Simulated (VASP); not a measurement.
# CuSi16 (a cell with a defect) in VASP: notebook

The runs below take CuSi16 (a cell with a defect) through single point, with PBE.

All numbers are computed with VASP 6.6.1; they aren't measurements. Logs are shortened: lines on timing, memory, paths and dates and some standing lists are left out, and cuts for length are marked.

## Step 1: The cell of the first run

The cell holds a defect, 17 atoms: a = 7.679 Å, b = 7.679 Å, c = 7.679 Å, α = 60.00°, β = 60.00°, γ = 60.00°.

## Step 2: Single point, PBE

Contents of INCAR:

```
SYSTEM = CuSi16
PREC = Accurate ; ENCUT = 520
EDIFF = 1E-6 ; ISMEAR = 0
SIGMA = 0.02 ; LREAL = Auto
LASPH = .True. ; NELM = 100
ALGO = Normal ; ISIF = 2
LWAVE = .False. ; LCHARG = .True.
GGA = PE ; LELF = .True.
LVHAR = .True. ; NBANDS = 52
NELECT = 74.0
```

Contents of KPOINTS:

```
regular mesh
0
Gamma
  2 2 2
  0 0 0
```

Contents of POSCAR:

```
CuSi16
1.0
    0.0000000000      5.4300000000      5.4300000000
    5.4300000000      0.0000000000      5.4300000000
    5.4300000000      5.4300000000      0.0000000000
Si Cu
16 1
Direct
   -0.0143819790     -0.0139717356      0.0386841562
    0.1248443351      0.1252500241      0.1374732882
    0.0071098748      0.0080381789      0.5118886354
    0.1162126177      0.1152402165      0.6669871740
    0.0013201867      0.4977714038     -0.0023786066
    0.1264547802      0.6121198718      0.1323618392
    0.0024623564      0.4831976815      0.5063254363
    0.1323602684      0.6239687045      0.6256367468
    0.4972369281      0.0021792427     -0.0026552314
    0.6119160141      0.1268099307      0.1323007700
    0.4839115938      0.0027052051      0.5061948501
    0.6238629145      0.1334077915      0.6252446834
    0.4989475655      0.4994758325     -0.0042784716
    0.6289319883      0.6295720497      0.1096388880
    0.5034526612      0.5047897915      0.4807629374
    0.6201684155      0.6198381383      0.6231565122
    0.8490109786      0.8483569725      0.4629670924
```

Potentials or basis: VASP PAW PBE potentials, release 64 (Si, Cu).

The run is started by

```sh
$ cat potpaw_PBE.64/Si/POTCAR potpaw_PBE.64/Cu/POTCAR > POTCAR
$ mpirun -np 1 vasp_std > vasp.out
```

OUTCAR:

```text
SYSTEM = CuSi16
   PREC = Accurate
   ENCUT = 520
   EDIFF = 1E-6
   ISMEAR = 0
   LREAL = Auto
   LASPH = .True.
   NELM = 100
   ISIF = 2
   GGA = PE
   NELECT = 74.0

 ion  position               nearest neighbor table
   1  0.986  0.986  0.039-   4 2.33  10 2.35   6 2.35   2 2.37  17 2.66
   2  0.125  0.125  0.137-   9 2.34   5 2.34   3 2.35   1 2.37
   3  0.007  0.008  0.512-   4 2.34   2 2.35  17 2.35  12 2.41   8 2.41
   4  0.116  0.115  0.667-  11 2.32   7 2.32   1 2.33   3 2.34
   5  0.001  0.498  0.998-   8 2.33  14 2.34   2 2.34   6 2.35
   6  0.126  0.612  0.132-  13 2.34   7 2.34   5 2.35   1 2.35
   7  0.002  0.483  0.506-   4 2.32   6 2.34  17 2.35  16 2.40   8 2.45
   8  0.132  0.624  0.626-  15 2.33   5 2.33   3 2.41   7 2.45  17 2.47
   9  0.497  0.002  0.997-  12 2.33  14 2.34   2 2.34  10 2.35
  10  0.612  0.127  0.132-  13 2.34  11 2.34   9 2.35   1 2.35
  11  0.484  0.003  0.506-   4 2.32  10 2.34  17 2.35  16 2.40  12 2.44
  12  0.624  0.133  0.625-  15 2.33   9 2.33   3 2.41  11 2.44  17 2.47
  13  0.499  0.499  0.996-  16 2.34   6 2.34  10 2.34  14 2.35
  14  0.629  0.630  0.110-  15 2.33   5 2.34   9 2.34  13 2.35
  15  0.503  0.505  0.481-  14 2.33   8 2.33  12 2.33  16 2.35
  16  0.620  0.620  0.623-  13 2.34  15 2.35   7 2.40  11 2.40  17 2.54
  17  0.849  0.848  0.463-  11 2.35   7 2.35   3 2.35   8 2.47  12 2.47  16 2.54   1 2.66

  LATTYP: Found a face centered cubic cell.
 ALAT       =    10.8600000000

  Lattice vectors:

 A1 = (   0.0000000000,   5.4300000000,   5.4300000000)
 A2 = (   5.4300000000,   0.0000000000,   5.4300000000)
 A3 = (   5.4300000000,   5.4300000000,   0.0000000000)

Analysis of symmetry for initial positions (statically):
=====================================================================
 Subroutine PRICEL returns:
 Original cell was already a primitive cell.

 Routine SETGRP: Setting up the symmetry group for a
 face centered cubic supercell.

 Subroutine GETGRP returns: Found  1 space group operations
 (whereof  1 operations were pure point group operations)
 out of a pool of 48 trial point group operations.

The static configuration has the point symmetry C_1 .

Analysis of symmetry for dynamics (positions and initial velocities):
=====================================================================
 Subroutine PRICEL returns:
 Original cell was already a primitive cell.

 Routine SETGRP: Setting up the symmetry group for a
 face centered cubic supercell.

 Subroutine GETGRP returns: Found  1 space group operations
 (whereof  1 operations were pure point group operations)
 out of a pool of 48 trial point group operations.

The dynamic configuration has the point symmetry C_1 .

 Subroutine INISYM returns: Found  1 space group operations
 (whereof  1 operations are pure point group operations),
 and found     1 'primitive' translations

----------------------------------------------------------------------------------------

                                     Primitive cell

  volume of cell :     320.2060

  direct lattice vectors                    reciprocal lattice vectors
     0.000000000  5.430000000  5.430000000    -0.092081031  0.092081031  0.092081031
     5.430000000  0.000000000  5.430000000     0.092081031 -0.092081031  0.092081031
     5.430000000  5.430000000  0.000000000     0.092081031  0.092081031 -0.092081031

  length of vectors
     7.679179644  7.679179644  7.679179644     0.159489025  0.159489025  0.159489025

  position of ions in fractional coordinates (direct lattice)
     0.985618021  0.986028264  0.038684156
     0.124844335  0.125250024  0.137473288
     0.007109875  0.008038179  0.511888635
     0.116212618  0.115240216  0.666987174
     0.001320187  0.497771404  0.997621393
     0.126454780  0.612119872  0.132361839
[... 9 lines left out ...]
     0.620168415  0.619838138  0.623156512
     0.849010979  0.848356972  0.462967092

  ion indices of the primitive-cell ions
   primitive index   ion index
                 1           1
                 2           2
                 3           3
                 4           4
                 5           5
                 6           6
[... 9 lines left out ...]
                16          16
                17          17

----------------------------------------------------------------------------------------

 KPOINTS: regular mesh

Automatic generation of k-mesh.
 Grid dimensions read from file:
 generate k-points for:    2    2    2

 Generating k-lattice:

  Cartesian coordinates                     Fractional coordinates (reciprocal lattice)
    -0.046040516  0.046040516  0.046040516     0.500000000  0.000000000  0.000000000
     0.046040516 -0.046040516  0.046040516     0.000000000  0.500000000  0.000000000
     0.046040516  0.046040516 -0.046040516     0.000000000  0.000000000  0.500000000

  Length of vectors
     0.079744512  0.079744512  0.079744512

  Shift w.r.t. Gamma in fractional coordinates (k-lattice)
     0.000000000  0.000000000  0.000000000

 Subroutine IBZKPT returns following result:
 ===========================================

 Found      8 irreducible k-points:

 Following reciprocal coordinates:
            Coordinates               Weight
  0.000000  0.000000  0.000000      1.000000
  0.500000  0.000000  0.000000      1.000000
  0.000000  0.500000  0.000000      1.000000
  0.000000  0.000000  0.500000      1.000000
  0.500000  0.500000  0.500000      1.000000
  0.500000  0.500000  0.000000      1.000000
  0.000000  0.500000  0.500000      1.000000
  0.500000  0.000000  0.500000      1.000000
   k-points           NKPTS =      8   k-points in BZ     NKDIM =      8   number of bands    NBANDS=     52
   number of dos      NEDOS =    301   number of ions     NIONS =     17
   total plane-waves  NPLWV = 216000
   dimension x,y,z NGX =    60 NGY =   60 NGZ =   60
   dimension x,y,z NGXF=   120 NGYF=  120 NGZF=  120
   ions per type =              16   1
   NGX,Y,Z   is equivalent  to a cutoff of  12.99, 12.99, 12.99 a.u.
   NGXF,Y,Z  is equivalent  to a cutoff of  25.98, 25.98, 25.98 a.u.
 SYSTEM =  CuSi16
   PREC   = accura    normal or accurate (medium, high low for compatibility)
   ISTART =      0    job   : 0-new  1-cont  2-samecut
   ICHARG =      2    charge: 1-file 2-atom 10-const
   ISPIN  =      1    spin polarized calculation?
   LNONCOLLINEAR =      F non collinear calculations
   LSORBIT =      F    spin-orbit coupling
   LASPH  =      T    aspherical Exc in radial PAW
   ENCUT  =  520.0 eV  38.22 Ry    6.18 a.u.  14.28 14.28 14.28*2*pi/ulx,y,z
   NELM   =    100;   NELMIN=  2; NELMDL= -5     # of ELM steps
   EDIFF  = 0.1E-05   stopping-criterion for ELM
   LREAL  =      T    real-space projection
   EDIFFG = 0.1E-04   stopping-criterion for IOM
   NSW    =      0    number of steps for IOM
   IBRION =     -1    ionic relax: 0-MD 1-quasi-New 2-CG
   NFREE  =      0    steps in history (QN), initial steepest desc. (CG)
   ISIF   =      2    stress and relaxation
   ISYM   =      2    0-nonsym 1-usesym 2-fastsym
   POTIM  = 0.5000    time-step for ionic-motion
   TEBEG  =    0.0;   TEEND  =   0.0 temperature during run
   PSTRESS=    0.0 pullay stress
   NELECT =      74.0000    total number of electrons
   NUPDOWN=      -1.0000    fix difference up-down
   EMIN   =  10.00;   EMAX   =-10.00  energy-range for DOS
   EFERMI =   0.00;   METHOD = LEGACY
   ISMEAR =     0;   SIGMA  =   0.02  broadening in eV -4-tet -1-fermi 0-gaus
   EFERMI_NEDOS =   21; number of points for ismear=-14 and -15
   IALGO  =     38    algorithm
   IMIX   =      4    mixing-type and parameters
     AMIX     =   0.40;   BMIX     =  1.00
     AMIX_MAG =   1.60;   BMIX_MAG =  1.00
  volume/ion in A,a.u.               =      18.84       127.11
  Fermi-wavevector in a.u.,A,eV,Ry     =   1.004636  1.898488 13.732283  1.009294
  Thomas-Fermi vector in A             =   2.137265
   LORBIT       =      0    0 simple, 1 ext, 2 COOP (PROOUT), +10 PAW based schemes
   GGA     = PE    functional components
   LHFCALC =     F    Hartree Fock is set to
   AEXX    =    0.0000 exact exchange contribution
   IVDW    =     0    specifies the selected vdW correction
   LEPSILON=     F    determine dielectric tensor
   LRPA    =     F    only Hartree local field effects (RPA)
 non-spin polarized calculation
 Gauss-broadening in eV      SIGMA  =   0.02
  energy-cutoff  :      520.00
  volume of cell :      320.21
 maximum number of plane-waves:      8646
 NGX is ok and might be reduce to    60

 number of electron      74.0000003 magnetization

 Free energy of the ion-electron system (eV)
  ---------------------------------------------------
  ext. energy  EPLUGINS =         0.00000000
  ---------------------------------------------------
  free energy    TOTEN  =       -94.22270905 eV

  energy without entropy =      -94.22270905  energy(sigma->0) =      -94.22270905

 E-fermi :   6.4019     XC(G=0):  -9.6097

 val. band max:        6.3266235491   @ k =   0.0000   0.0000   0.0000
 cond. band min:       6.4772750025   @ k =   0.0000   0.0000   0.0000
 fundamental gap:      0.1506514534
 Fermi energy:         6.4019440280

 k-point     1 :       0.0000    0.0000    0.0000
  band No.  band energies     occupation
      1      -5.8947      2.00000
      2      -3.5306      2.00000
      3      -3.5148      2.00000
      4      -3.4883      2.00000
      5      -3.4658      2.00000
      6      -2.0098      2.00000
[... 41 lines left out ...]
     48       8.4704      0.00000
     49       8.5733      0.00000

 k-point     2 :       0.5000    0.0000    0.0000
  band No.  band energies     occupation
      1      -5.1987      2.00000
      2      -4.9634      2.00000
      3      -3.3069      2.00000
      4      -3.2520      2.00000
      5      -3.1513      2.00000
      6      -3.0381      2.00000
[... 41 lines left out ...]
     48       9.8286      0.00000
     49       9.9631      0.00000

 k-point     3 :       0.0000    0.5000    0.0000
  band No.  band energies     occupation
      1      -5.1980      2.00000
      2      -4.9650      2.00000
      3      -3.3067      2.00000
      4      -3.2506      2.00000
      5      -3.1501      2.00000
      6      -3.0367      2.00000
[... 41 lines left out ...]
     48       9.8270      0.00000
     49       9.9616      0.00000

 k-point     4 :       0.0000    0.0000    0.5000
  band No.  band energies     occupation
      1      -5.2576      2.00000
      2      -4.8992      2.00000
      3      -3.2421      2.00000
      4      -3.2284      2.00000
      5      -3.2014      2.00000
      6      -3.0654      2.00000
[... 41 lines left out ...]
     48       9.8116      0.00000
     49       9.8440      0.00000

 k-point     5 :       0.5000    0.5000    0.5000
  band No.  band energies     occupation
      1      -5.1920      2.00000
      2      -4.9783      2.00000
      3      -3.3112      2.00000
      4      -3.2224      2.00000
      5      -3.1465      2.00000
      6      -3.0349      2.00000
[... 41 lines left out ...]
     48       9.8120      0.00000
     49       9.9067      0.00000

 k-point     6 :       0.5000    0.5000    0.0000
  band No.  band energies     occupation
      1      -4.9288      2.00000
      2      -4.7215      2.00000
      3      -3.8824      2.00000
      4      -3.7627      2.00000
      5      -3.7613      2.00000
      6      -3.7304      2.00000
[... 41 lines left out ...]
     48      10.4752      0.00000
     49      10.4925      0.00000

 k-point     7 :       0.0000    0.5000    0.5000
  band No.  band energies     occupation
      1      -4.9336      2.00000
      2      -4.7151      2.00000
      3      -3.8828      2.00000
      4      -3.7744      2.00000
      5      -3.7463      2.00000
      6      -3.7365      2.00000
[... 41 lines left out ...]
     48      10.4727      0.00000
     49      10.4887      0.00000

 k-point     8 :       0.5000    0.0000    0.5000
  band No.  band energies     occupation
      1      -4.9345      2.00000
      2      -4.7140      2.00000
      3      -3.8829      2.00000
      4      -3.7750      2.00000
      5      -3.7450      2.00000
      6      -3.7375      2.00000
[... 41 lines left out ...]
     48      10.4709      0.00000
     49      10.4885      0.00000
 [bands above 49 left out]

------------------------ aborting loop because EDIFF is reached ----------------------------------------

  FORCE on cell =-STRESS in cart. coord.  units (eV):
  Direction    XX          YY          ZZ          XY          YZ          ZX
  --------------------------------------------------------------------------------------
  -------------------------------------------------------------------------------------
  Total       -1.3866360     -1.2825534     -1.9517135     -0.7594806     -0.0422308     -0.1543855
  in kB       -6.9381481     -6.4173624     -9.7655600     -3.8001239     -0.2113055     -0.7724806
  external PRESSURE =      -7.7070235 kB  Pullay stress =       0.0000000 kB

 VOLUME and BASIS-vectors are now :
 -----------------------------------------------------------------------------
  energy-cutoff  :      520.00
  volume of cell :      320.21
      direct lattice vectors                 reciprocal lattice vectors
     0.000000000  5.430000000  5.430000000    -0.092081031  0.092081031  0.092081031
     5.430000000  0.000000000  5.430000000     0.092081031 -0.092081031  0.092081031
     5.430000000  5.430000000  0.000000000     0.092081031  0.092081031 -0.092081031

 POSITION                                       TOTAL-FORCE (eV/Angst)
 -----------------------------------------------------------------------------------
      5.56419      5.56196     10.70604        -0.005840      0.000103      0.004478
      1.42659      1.42438      1.35801         0.000236     -0.004356     -0.003746
      2.82320      2.81816      0.08225         0.001078      0.015263      0.009058
      4.24749      4.25277      1.25679         0.000627     -0.009694     -0.003948
      8.11998      5.42425      2.71007        -0.001352      0.007302     -0.000732
      4.04254      1.40537      4.01046         0.002747     -0.005079      0.002582
[... 9 lines left out ...]
      6.74946      6.75125      6.73324         0.003184     -0.007894     -0.007693
      7.12049      7.12404      9.21671        -0.003150     -0.011024      0.009390
 -----------------------------------------------------------------------------------
    total drift:                               -0.007419     -0.003760      0.006037

  FREE ENERGIE OF THE ION-ELECTRON SYSTEM (eV)
  ---------------------------------------------------
  free  energy   TOTEN  =       -94.2227090518 eV

  energy  without entropy=      -94.2227090499  energy(sigma->0) =      -94.22270905
```

Run time: 10 min. Hardware: 1 thread of Intel Xeon 8259CL, shared host; peak memory 0.5 GiB.

What came out:

```yaml
Free_energy: -94.2227 eV
Largest_force: 0.018 eV/Å
```

Forces in eV/Å, atoms in the order of the input:
```
Si  -0.006  0.000  0.004
Si   0.000 -0.004 -0.004
Si   0.001  0.015  0.009
Si   0.001 -0.010 -0.004
Si  -0.001  0.007 -0.001
Si   0.003 -0.005  0.003
Si  -0.007  0.014 -0.002
Si   0.000  0.003  0.003
Si   0.001  0.003 -0.001
Si  -0.001 -0.003  0.004
Si   0.003 -0.004 -0.009
Si   0.006 -0.007 -0.004
Si  -0.002  0.004 -0.002
Si   0.004 -0.003 -0.001
Si  -0.001  0.009  0.003
Si   0.003 -0.008 -0.008
Cu  -0.003 -0.011  0.009
```

Caveat: the k points lie up to 0.50 Å⁻¹ apart; the cell carries a net charge on a neutralising background, which shifts energy and pressure; the cell is charged against a uniform background, so pressure and absolute levels hang on convention.

(Continued in part 2 of 3.)
